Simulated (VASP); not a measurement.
Input of a VASP 6.6.1 run:

File INCAR:

```
SYSTEM = BaC2
PREC = Accurate
ENCUT = 600
EDIFF = 1E-6
ISMEAR = 0
SIGMA = 0.02
LREAL = .FALSE.
LASPH = .TRUE.
NELM = 120
ALGO = Normal
ISIF = 2
LWAVE = .FALSE.
LCHARG = .FALSE.
NBANDS = 27
GGA_COMPAT = .FALSE.
```

File KPOINTS:

```
regular mesh
0
G
  8 8 4
  0 0 0
```

The input POSCAR:

```
BaC2
1.0
    3.7495764704     -2.3320393912     -0.0310925279
    3.7495764704      2.3320393912     -0.0310925279
   -2.8836244709      0.0000000000      7.5062912117
Ba C
2 4
Direct
    0.8063092647      0.1936907353      0.7500000000
    0.1936907353      0.8063092647      0.2500000000
    0.6001630591      0.8988881119      0.9482206440
    0.1011118881      0.3998369409      0.5517793560
    0.8988881119      0.6001630591      0.4482206440
    0.3998369409      0.1011118881      0.0517793560
```

Potentials or basis: VASP PAW LDA potentials, release 64 (Ba_sv, C).

Run with:

```bash
$ cat potpaw_LDA.64/Ba_sv/POTCAR potpaw_LDA.64/C/POTCAR > POTCAR
$ mpirun -np 1 vasp_std > vasp.out
```

**Question.** Estimate the pressure.

**Answer.** 0.8 GPa.

**Question.** Predict the band gap on the k mesh.

**Answer.** 1.88 eV.

Forces in eV/Å, atoms in the order of the input:
```
Ba   0.000 -0.003  0.000
Ba   0.000  0.003  0.000
C    0.002 -0.044 -0.045
C   -0.002 -0.044  0.045
C    0.002  0.044 -0.045
C   -0.002  0.044  0.045
```

Caveat: spin-orbit coupling is left out, which moves the levels of the heavy elements. A k mesh can miss the band edges.

The LDA single point behind this (6 atoms in its input) took 9.8 min (wall time) on one MPI rank of Intel Xeon 8259CL. The host was shared, so the time is rough.
